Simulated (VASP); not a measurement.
Crystal: Mg3SiO.

```
CELL_PARAMETERS angstrom
4.22063 0.00000 0.00000
0.00000 4.22063 0.00000
0.00000 0.00000 4.22063
ATOMIC_POSITIONS crystal
Si 0.00000 0.00000 0.00000
O 0.50000 0.50000 0.50000
Mg 0.50000 0.50000 0.00000
Mg 0.50000 0.00000 0.50000
Mg 0.00000 0.50000 0.50000
```

```yaml
Program: VASP 6.6.1
Task: relaxation of cell and atoms
Functional: LDA
Potentials_or_basis: VASP PAW LDA potentials, release 64 (Si, O, Mg_sv)
Cutoff: 840 eV
k_mesh: 6 × 6 × 6
Occupations: fermi-dirac, width 0.02 eV
Spin: no spin polarisation
```

At the start: pressure -4.7 GPa; volume 15.04 Å³/atom.

Problem. Where does the relaxation end?

Solution. Over 3 steps the energy falls by 13.0 meV/atom and the volume is 14.20 Å³/atom (-5.6 %); space group Pm-3m (No. 221, to 0.1 Å) before and after.

Step by step:
| step | energy change (eV) | largest force (eV/Å) | pressure (GPa) | volume (Å³) |
| --- | --- | --- | --- | --- |
| 1 | 0.0000 | 0.0000 | -4.67 | 75.19 |
| 2 | -0.0639 | 0.0000 | 0.64 | 70.51 |
| 3 | -0.0648 | 0.0000 | 0.01 | 70.98 |

Final structure:
```xyz
5
Lattice="4.1405 0.0000 0.0000 0.0000 4.1405 0.0000 0.0000 0.0000 4.1405" Properties=species:S:1:pos:R:3 pbc="T T T"
Si    0.0000    0.0000    0.0000
O     2.0702    2.0702    2.0702
Mg    2.0702    2.0702    0.0000
Mg    2.0702    0.0000    2.0702
Mg    0.0000    2.0702    2.0702
```

Time and hardware: the LDA cell relaxation behind this (5 atoms in its input) took 2.8 min (wall time) on one MPI rank of Intel Xeon Platinum 8375C (Ice Lake). The command was `mpirun -np 1 vasp_std > vasp.out`. The host was shared, so the time is rough.
